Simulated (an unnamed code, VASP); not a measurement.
# Two plane-wave programs on BaF2

```
Ba F
1.0
     0.00000    2.99281    2.99281
     2.99281    0.00000    2.99281
     2.99281    2.99281    0.00000
Ba F
1 2
Direct
  0.00000 0.00000 0.00000
  0.25000 0.25000 0.25000
  0.75000 0.75000 0.75000
```

Alike in both runs: task single point; functional PBE; k mesh 8 × 8 × 8; occupations gaussian, width 0.02 eV; no spin polarisation.

|  | VASP | unnamed code |
| --- | --- | --- |
| version | VASP 6.6.1 | unnamed code |
| potentials or method | VASP PAW PBE potentials, release 64 (Ba_sv, F_h), cutoff 1350 eV | scalar-relativistic, plane waves, PAW |
| valence electrons in the cell | 24 | 24 |

|  | VASP | unnamed code | unnamed code less VASP |
| --- | --- | --- | --- |
| gap on the k mesh at the Fermi level (eV) | 7.22 | 7.29 | +0.074 |
| least direct gap on the mesh (eV) | 7.37 | 7.48 | +0.101 |
| pressure (GPa) | 11.0 | 9.4 | -1.61 |

Spin-orbit coupling is off throughout.

Time and hardware:

- unnamed code: 3.2 s of wall time on 1 thread (processor not recorded), started by `dft run input.yaml --threads 1 --pin off --max-ram 1331MiB --backend cpu --events-out ev --progress --plain --runs-dir out`.

Each time is that of a single run on a shared host, so it is rough. A time includes anything else that the run computed. The unnamed code was a development build. These times show the scale of the cost.
